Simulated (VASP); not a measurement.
# BaTiO3 (P4mm) in VASP: further runs

BaTiO3 is run at these levels: PBE; tasks: relaxation of shape and atoms at fixed volume.

Everything below comes from runs of VASP 6.6.1. Logs are shortened: lines on timing, memory, paths and dates and some standing lists are left out, and cuts for length are marked.

## 1. The cell of the first run

Symmetry: P4mm, No. 99, tetragonal system. The conventional cell has a = 3.883 Å, b = 3.883 Å, c = 3.896 Å, α = 90.00°, β = 90.00°, γ = 90.00°. Within 3.6 Å of Ba (site symmetry 4mm) lie 12 O at 2.73 to 2.77 Å and 8 Ti at 3.35 to 3.38 Å. Ti (site symmetry 4mm) has 6 O at 1.88 to 2.02 Å within 2.5 Å. O (site symmetry 4mm) has 2 Ti at 1.88 to 2.02 Å within 2.5 Å. O (site symmetry 2mm) has 2 Ti at 1.94 Å within 2.6 Å.

## 2. Relaxation of shape and atoms at fixed volume, PBE (11.75 Å³/atom)

Input file INCAR:

```
SYSTEM = BaTiO3
PREC = Accurate ; ENCUT = 600
EDIFF = 1E-7 ; ISMEAR = 0
SIGMA = 0.02 ; LREAL = .False.
LASPH = .True. ; NELM = 120
ALGO = Normal ; ISIF = 4
LWAVE = .False. ; LCHARG = .False.
GGA = PE ; IBRION = 2
NSW = 50 ; EDIFFG = -0.01
GGA_COMPAT = .False. ; NELMIN = 4
```

Input file KPOINTS:

```
regular mesh
0
Gamma
  8 8 8
  0 0 0
```

Input file POSCAR:

```
BaTiO3
1.0
    3.8825273432      0.0000000000      0.0000000000
    0.0000000000      3.8825273432      0.0000000000
    0.0000000000      0.0000000000      3.8962325344
Ba Ti O
1 1 3
Direct
    0.0000000000      0.0000000000      0.0052371844
    0.5000000000      0.5000000000      0.4974651495
    0.5000000000      0.5000000000      0.0150703295
    0.5000000000      0.0000000000      0.5126136682
    0.0000000000      0.5000000000      0.5126136682
```

Potentials or basis: VASP PAW PBE potentials, release 64 (Ba_sv, Ti_sv, O).

Command:

```
cat potpaw_PBE.64/Ba_sv/POTCAR potpaw_PBE.64/Ti_sv/POTCAR potpaw_PBE.64/O/POTCAR > POTCAR
mpirun -np 1 vasp_std > vasp.out
```

OUTCAR:

```text
SYSTEM = BaTiO3
   PREC = Accurate
   ENCUT = 600
   EDIFF = 1E-7
   ISMEAR = 0
   LREAL = .False.
   LASPH = .True.
   NELM = 120
   ISIF = 4
   GGA = PE
   IBRION = 2
   NSW = 50
   EDIFFG = -0.01
   NELMIN = 4

 ion  position               nearest neighbor table
   1  0.000  0.000  0.005-   4 2.73   5 2.73   5 2.73   4 2.73   3 2.75   3 2.75   3 2.75   3 2.75
                             4 2.77   5 2.77   5 2.77   4 2.77   2 3.35   2 3.35   2 3.35   2 3.35
   2  0.500  0.500  0.497-   3 1.88   4 1.94   5 1.94   4 1.94   5 1.94   3 2.02   1 3.35   1 3.35
                             1 3.35   1 3.35   1 3.38   1 3.38   1 3.38   1 3.38
   3  0.500  0.500  0.015-   2 1.88   2 2.02   1 2.75   1 2.75   1 2.75   1 2.75
   4  0.500  0.000  0.513-   2 1.94   2 1.94   1 2.73   1 2.73   1 2.77   1 2.77
   5  0.000  0.500  0.513-   2 1.94   2 1.94   1 2.73   1 2.73   1 2.77   1 2.77

  LATTYP: Found a simple tetragonal cell.
 ALAT       =     3.8825273432
 C/A-ratio  =     1.0035299664

  Lattice vectors:

 A1 = (   3.8825273432,   0.0000000000,   0.0000000000)
 A2 = (   0.0000000000,   3.8825273432,   0.0000000000)
 A3 = (   0.0000000000,   0.0000000000,   3.8962325344)

Analysis of symmetry for initial positions (statically):
=====================================================================
 Subroutine PRICEL returns:
 Original cell was already a primitive cell.

 Routine SETGRP: Setting up the symmetry group for a
 simple tetragonal supercell.

 Subroutine GETGRP returns: Found  8 space group operations
 (whereof  8 operations were pure point group operations)
 out of a pool of 16 trial point group operations.

The static configuration has the point symmetry C_4v.

Analysis of symmetry for dynamics (positions and initial velocities):
=====================================================================
 Subroutine PRICEL returns:
 Original cell was already a primitive cell.

 Routine SETGRP: Setting up the symmetry group for a
 simple tetragonal supercell.

 Subroutine GETGRP returns: Found  8 space group operations
 (whereof  8 operations were pure point group operations)
 out of a pool of 16 trial point group operations.

The dynamic configuration has the point symmetry C_4v.

 Subroutine INISYM returns: Found  8 space group operations
 (whereof  8 operations are pure point group operations),
 and found     1 'primitive' translations

----------------------------------------------------------------------------------------

                                     Primitive cell

  volume of cell :      58.7319

  direct lattice vectors                    reciprocal lattice vectors
     3.882527343  0.000000000  0.000000000     0.257564187  0.000000000  0.000000000
     0.000000000  3.882527343  0.000000000     0.000000000  0.257564187  0.000000000
     0.000000000  0.000000000  3.896232534     0.000000000  0.000000000  0.256658193

  length of vectors
     3.882527343  3.882527343  3.896232534     0.257564187  0.257564187  0.256658193

  position of ions in fractional coordinates (direct lattice)
     0.000000000  0.000000000  0.005237184
     0.500000000  0.500000000  0.497465150
     0.500000000  0.500000000  0.015070329
     0.500000000  0.000000000  0.512613668
     0.000000000  0.500000000  0.512613668

  ion indices of the primitive-cell ions
   primitive index   ion index
                 1           1
                 2           2
                 3           3
                 4           4
                 5           5

----------------------------------------------------------------------------------------

 KPOINTS: regular mesh

Automatic generation of k-mesh.
 Grid dimensions read from file:
 generate k-points for:    8    8    8

 Generating k-lattice:

  Cartesian coordinates                     Fractional coordinates (reciprocal lattice)
     0.032195523  0.000000000  0.000000000     0.125000000  0.000000000  0.000000000
     0.000000000  0.032195523  0.000000000     0.000000000  0.125000000  0.000000000
     0.000000000  0.000000000  0.032082274     0.000000000  0.000000000  0.125000000

  Length of vectors
     0.032195523  0.032195523  0.032082274

  Shift w.r.t. Gamma in fractional coordinates (k-lattice)
     0.000000000  0.000000000  0.000000000

 Subroutine IBZKPT returns following result:
 ===========================================

 Found     75 irreducible k-points:

 Following reciprocal coordinates:
            Coordinates               Weight
  0.000000  0.000000  0.000000      1.000000
  0.125000  0.000000  0.000000      4.000000
  0.250000  0.000000  0.000000      4.000000
  0.375000  0.000000  0.000000      4.000000
  0.500000  0.000000  0.000000      2.000000
  0.125000  0.125000  0.000000      4.000000
[... 16 lines left out ...]
  0.375000  0.125000  0.125000     16.000000
  0.500000  0.125000  0.125000      8.000000
 [... further k-points ...]
   k-points           NKPTS =     75   k-points in BZ     NKDIM =     75   number of bands    NBANDS=     24
   number of dos      NEDOS =    301   number of ions     NIONS =      5
   total plane-waves  NPLWV =  32768
   dimension x,y,z NGX =    32 NGY =   32 NGZ =   32
   dimension x,y,z NGXF=    64 NGYF=   64 NGZF=   64
   ions per type =               1   1   3
   NGX,Y,Z   is equivalent  to a cutoff of  13.70, 13.70, 13.65 a.u.
   NGXF,Y,Z  is equivalent  to a cutoff of  27.40, 27.40, 27.31 a.u.
 SYSTEM =  BaTiO3
   PREC   = accura    normal or accurate (medium, high low for compatibility)
   ISTART =      0    job   : 0-new  1-cont  2-samecut
   ICHARG =      2    charge: 1-file 2-atom 10-const
   ISPIN  =      1    spin polarized calculation?
   LNONCOLLINEAR =      F non collinear calculations
   LSORBIT =      F    spin-orbit coupling
   LASPH  =      T    aspherical Exc in radial PAW
   ENCUT  =  600.0 eV  44.10 Ry    6.64 a.u.   7.75  7.75  7.78*2*pi/ulx,y,z
   NELM   =    120;   NELMIN=  4; NELMDL= -5     # of ELM steps
   EDIFF  = 0.1E-06   stopping-criterion for ELM
   LREAL  =      F    real-space projection
   EDIFFG = -.1E-01   stopping-criterion for IOM
   NSW    =     50    number of steps for IOM
   IBRION =      2    ionic relax: 0-MD 1-quasi-New 2-CG
   NFREE  =      1    steps in history (QN), initial steepest desc. (CG)
   ISIF   =      4    stress and relaxation
   ISYM   =      2    0-nonsym 1-usesym 2-fastsym
   POTIM  = 0.5000    time-step for ionic-motion
   TEBEG  =    0.0;   TEEND  =   0.0 temperature during run
   PSTRESS=    0.0 pullay stress
   NELECT =      40.0000    total number of electrons
   NUPDOWN=      -1.0000    fix difference up-down
   EMIN   =  10.00;   EMAX   =-10.00  energy-range for DOS
   EFERMI =   0.00;   METHOD = LEGACY
   ISMEAR =     0;   SIGMA  =   0.02  broadening in eV -4-tet -1-fermi 0-gaus
   EFERMI_NEDOS =   21; number of points for ismear=-14 and -15
   IALGO  =     38    algorithm
   IMIX   =      4    mixing-type and parameters
     AMIX     =   0.40;   BMIX     =  1.00
     AMIX_MAG =   1.60;   BMIX_MAG =  1.00
  volume/ion in A,a.u.               =      11.75        79.27
  Fermi-wavevector in a.u.,A,eV,Ry     =   1.440357  2.721880 28.227037  2.074629
  Thomas-Fermi vector in A             =   2.559110
   LORBIT       =      0    0 simple, 1 ext, 2 COOP (PROOUT), +10 PAW based schemes
   GGA     = PE    functional components
   LHFCALC =     F    Hartree Fock is set to
   AEXX    =    0.0000 exact exchange contribution
   IVDW    =     0    specifies the selected vdW correction
   LEPSILON=     F    determine dielectric tensor
   LRPA    =     F    only Hartree local field effects (RPA)
 conjugate gradient relaxation of ions
 non-spin polarized calculation
 Gauss-broadening in eV      SIGMA  =   0.02
  energy-cutoff  :      600.00
  volume of cell :       58.73
 maximum number of plane-waves:      1992
 NGX is ok and might be reduce to    32

--------------------------------------- Ionic step        1  -------------------------------------------

 number of electron      39.9999988 magnetization

 Free energy of the ion-electron system (eV)
  ---------------------------------------------------
  ext. energy  EPLUGINS =         0.00000000
  ---------------------------------------------------
  free energy    TOTEN  =       -39.53653859 eV

  energy without entropy =      -39.53653859  energy(sigma->0) =      -39.53653859

------------------------ aborting loop because EDIFF is reached ----------------------------------------

  FORCE on cell =-STRESS in cart. coord.  units (eV):
  Direction    XX          YY          ZZ          XY          YZ          ZX
  --------------------------------------------------------------------------------------
  -------------------------------------------------------------------------------------
  Total        8.4837469      8.4837469      8.4526881      0.0000000      0.0000000      0.0000000
  in kB      231.4325128    231.4325128    230.5852429      0.0000000      0.0000000      0.0000000
  external PRESSURE =     231.1500895 kB  Pullay stress =       0.0000000 kB
[... 258 lines left out ...]
  energy  without entropy=      -39.5407929222  energy(sigma->0) =      -39.54079292

--------------------------------------- Ionic step        8  -------------------------------------------

 number of electron      39.9999999 magnetization

 Free energy of the ion-electron system (eV)
  ---------------------------------------------------
  ext. energy  EPLUGINS =         0.00000000
  ---------------------------------------------------
  free energy    TOTEN  =       -39.54085034 eV

  energy without entropy =      -39.54085034  energy(sigma->0) =      -39.54085034

 E-fermi :   4.7525     XC(G=0): -11.7294

 val. band max:        4.5392626847   @ k =   0.5000   0.5000   0.5000
 cond. band min:       6.4543520269   @ k =   0.0000   0.0000   0.0000
 fundamental gap:      1.9150893422
 Fermi energy:         4.7524539249

 k-point     1 :       0.0000    0.0000    0.0000
  band No.  band energies     occupation
      1     -51.7186      2.00000
      2     -27.9848      2.00000
      3     -27.9848      2.00000
      4     -27.9845      2.00000
      5     -20.1040      2.00000
      6     -12.5377      2.00000
[... 637 lines left out ...]
     23       8.5207      0.00000
     24       9.7924      0.00000

 [... further k-points ...]

------------------------ aborting loop because EDIFF is reached ----------------------------------------

  FORCE on cell =-STRESS in cart. coord.  units (eV):
  Direction    XX          YY          ZZ          XY          YZ          ZX
  --------------------------------------------------------------------------------------
  -------------------------------------------------------------------------------------
  Total        8.3469287      8.3469287      8.3159929      0.0000000      0.0000000      0.0000000
  in kB      227.7001795    227.7001795    226.8562653      0.0000000      0.0000000      0.0000000
  external PRESSURE =     227.4188748 kB  Pullay stress =       0.0000000 kB
[... 20 lines left out ...]
  FREE ENERGIE OF THE ION-ELECTRON SYSTEM (eV)
  ---------------------------------------------------
  free  energy   TOTEN  =       -39.5408503417 eV

  energy  without entropy=      -39.5408503417  energy(sigma->0) =      -39.54085034

 reached required accuracy - stopping structural energy minimisation
```

It took 12 min on 1 thread of Oxide Virtual Turin-like, shared host; peak memory 0.25 GiB.

What came out:

```yaml
Free_energy: -39.5409 eV
Energy_gained_by_relaxing: 0.9 meV/atom
Ionic_steps: 8
Pressure_after_relaxing: 22.7 GPa
Largest_force_after_relaxing: 0.006 eV/Å
Band_gap_on_the_k_mesh: 1.92 eV (least direct gap 1.97 eV)
```

Forces in eV/Å, atoms in the order of the input:
```
Ba   0.000  0.000  0.000
Ti   0.000  0.000  0.002
O    0.000  0.000  0.006
O    0.000  0.000 -0.005
O    0.000  0.000 -0.005
```

Stress tensor (GPa, compression positive):
```
22.77  0.00  0.00
 0.00 22.77  0.00
 0.00  0.00 22.69
```

The path:
| step | energy change (eV) | largest force (eV/Å) | pressure (GPa) | volume (Å³) |
| --- | --- | --- | --- | --- |
| 1 | 0.0000 | 0.1680 | 23.12 | 58.73 |
| 2 | -0.0016 | 0.0884 | 22.94 | 58.73 |
| 3 | -0.0021 | 0.0763 | 22.84 | 58.73 |
| 4 | -0.0032 | 0.0541 | 22.80 | 58.73 |
| 5 | -0.0037 | 0.0343 | 22.76 | 58.73 |
| 6 | -0.0043 | 0.0259 | 22.75 | 58.73 |
| 7 | -0.0043 | 0.0275 | 22.74 | 58.73 |
| 8 | -0.0043 | 0.0061 | 22.74 | 58.73 |

Final structure:
```yaml
crystal:
  lattice:
    - [3.88670, 0.00000, 0.00000]
    - [0.00000, 3.88670, 0.00000]
    - [0.00000, 0.00000, 3.88788]
  atoms:
    - { symbol: Ba, position: [0.00000, 0.00000, 0.00853] }
    - { symbol: Ti, position: [0.50000, 0.50000, 0.50831] }
    - { symbol: O, position: [0.50000, 0.50000, 0.00862] }
    - { symbol: O, position: [0.50000, 0.00000, 0.50877] }
    - { symbol: O, position: [0.00000, 0.50000, 0.50877] }
```

Caveat: spin-orbit coupling is left out, which moves the levels of the heavy elements. A k mesh can miss the band edges.

## 3. Relaxation of shape and atoms at fixed volume, PBE (12.15 Å³/atom)

This run uses another cell than the first one, of 12.15 Å³/atom.

Input file INCAR:

```
PREC     = Accurate       # precision mode
ENCUT    = 600            # plane-wave cutoff, eV
EDIFF    = 1E-7           # SCF threshold, eV
ISMEAR   = 0              # smearing method
SIGMA    = 0.02           # smearing width, eV
LREAL    = False          # projectors in reciprocal space
LASPH    = True           # aspherical terms in the spheres
NELM     = 120            # most SCF steps
ALGO     = Normal         # electronic algorithm
ISIF     = 4              # what is computed and relaxed
LWAVE    = False          # write WAVECAR
LCHARG   = False          # write CHGCAR
GGA      = PE             # functional
IBRION   = 2              # ionic algorithm
NSW      = 50             # ionic steps
EDIFFG   = -0.01          # ionic threshold
GGA_COMPAT= False        
NELMIN   = 4
```

Input file KPOINTS:

```
regular mesh
0
Gamma
  8 8 8
```

Input file POSCAR:

```
BaTiO3
1.0
    3.9115193636      0.0000000000      0.0000000000
    0.0000000000      3.9115193636      0.0000000000
    0.0000000000      0.0000000000      3.9695535551
Ba Ti O
1 1 3
Direct
    0.0000000000      0.0000000000      0.0008432543
    0.5000000000      0.5000000000      0.4868592062
    0.5000000000      0.5000000000      0.0234865441
    0.5000000000      0.0000000000      0.5159054976
    0.0000000000      0.5000000000      0.5159054976
```

Potentials or basis: VASP PAW PBE potentials, release 64 (Ba_sv, Ti_sv, O).

Command:

```
cat potpaw_PBE.64/Ba_sv/POTCAR potpaw_PBE.64/Ti_sv/POTCAR potpaw_PBE.64/O/POTCAR > POTCAR
mpirun -np 1 vasp_std > vasp.out
```

It took 15 min on 1 thread of Oxide Virtual Turin-like, shared host; peak memory 0.25 GiB.

Results (log left out):

```yaml
Free_energy: -39.7777 eV
Energy_gained_by_relaxing: 2.1 meV/atom
Ionic_steps: 8
Pressure_after_relaxing: 14.9 GPa
Largest_force_after_relaxing: 0.010 eV/Å
Band_gap_on_the_k_mesh: 1.86 eV (least direct gap 2.00 eV)
```

Forces on the atoms (eV/Å):
```
Ba   0.000  0.000 -0.003
Ti   0.000  0.000  0.010
O    0.000  0.000 -0.010
O    0.000  0.000  0.001
O    0.000  0.000  0.001
```

Stress tensor (GPa, compression positive):
```
14.92  0.00  0.00
 0.00 14.92  0.00
 0.00  0.00 14.74
```

The path:
| step | energy change (eV) | largest force (eV/Å) | pressure (GPa) | volume (Å³) |
| --- | --- | --- | --- | --- |
| 1 | 0.0000 | 0.3197 | 16.08 | 60.73 |
| 2 | -0.0052 | 0.0944 | 15.56 | 60.73 |
| 3 | -0.0058 | 0.0829 | 15.32 | 60.73 |
| 4 | -0.0089 | 0.0683 | 15.13 | 60.73 |
| 5 | -0.0095 | 0.0627 | 15.03 | 60.73 |
| 6 | -0.0103 | 0.0379 | 14.97 | 60.73 |
| 7 | -0.0106 | 0.0436 | 14.92 | 60.73 |
| 8 | -0.0107 | 0.0098 | 14.86 | 60.73 |

Final structure:
```xyz
5
Lattice="3.9269 0.0000 0.0000 0.0000 3.9269 0.0000 0.0000 0.0000 3.9385" Properties=species:S:1:pos:R:3 pbc="T T T"
Ba    0.0000    0.0000    0.0243
Ti    1.9634    1.9634    1.9661
O     1.9634    1.9634    0.0552
O     1.9634    0.0000    2.0158
O     3.9269    1.9634    2.0158
```

Levels at points of the mesh, in eV from the valence-band top:
| k point | band 18 | band 19 | band 20 | band 21 | band 22 | band 23 |
| --- | --- | --- | --- | --- | --- | --- |
| (0.00, 0.00, 0.00) | -0.14 | -0.14 | -0.14 | 1.86 | 1.92 | 1.92 |
| (0.50, 0.00, 0.00) | -1.86 | -0.78 | -0.75 | 2.09 | 3.77 | 3.78 |
| (0.50, 0.50, 0.00) | -0.86 | -0.86 | -0.10 | 3.79 | 3.79 | 4.22 |
| (0.00, 0.00, 0.50) | -1.91 | -0.71 | -0.71 | 2.04 | 3.77 | 3.77 |
| (0.50, 0.00, 0.50) | -0.85 | -0.85 | -0.13 | 3.78 | 3.79 | 4.21 |
| (0.50, 0.50, 0.50) | -0.03 | -0.03 | 0.00 | 4.50 | 4.50 | 4.51 |

Caveat: spin-orbit coupling is left out, which moves the levels of the heavy elements. A k mesh can miss the band edges.
